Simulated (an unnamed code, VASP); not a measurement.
## Sr2V in VASP and in the unnamed code

```
CELL_PARAMETERS angstrom
5.92294 0.00000 0.00000
-2.96147 5.12941 0.00000
0.00000 0.00000 3.47487
ATOMIC_POSITIONS crystal
Sr 0.33333 0.66667 0.50000
Sr 0.66667 0.33333 0.50000
V 0.00000 0.00000 0.00000
```

Change from the starting cell: species swapped into the TiB2 type (P6/mmm, No. 191).

Alike in both runs: functional PBE; k mesh 3 × 3 × 6; occupations gaussian, width 0.1 eV; collinear spin.

The unnamed code relaxed the structure, and its values are those at the end. VASP's run is a single point on that final structure, the one shown.

|  | VASP | unnamed code |
| --- | --- | --- |
| version | VASP 6.6.1 | unnamed code |
| potentials or method | VASP PAW PBE potentials, release 64 (Sr_sv, V_sv) | scalar-relativistic, plane waves, PAW |
| plane-wave cutoff (eV) | 520 | 420 |
| valence electrons in the cell | 33 | 33 |

```csv
,VASP,unnamed code,unnamed code less VASP
gap on the k mesh at the Fermi level (eV),none,none,-
pressure (GPa),0.2,0.1,-0.06
net moment per atom (μB),1.10,1.10,-0.001
size of the moment on the site where the two differ most (μB),2.82,3.17,+0.355
```

Site moments also hang on the region over which each program counts them. A gap of «none» marks a metal or a gap that the smearing closes. With one functional, cell and mesh, what is left measures potentials, basis and numerics.

The k mesh is coarse, so the values compare programs but aren't converged.

How long it took:

- unnamed code: 8.5 s of wall time on 1 thread of an Arm Neoverse V2, started by `dft run input.yaml --threads 1 --pin off --max-ram 2560MiB --backend cpu --events-out ev --progress --plain --runs-dir out`.

Each run was timed once on a shared host, so it is rough. The unnamed code's time covers its whole relaxation, of 2 steps. The unnamed code was a development build. These times show the scale of the cost.
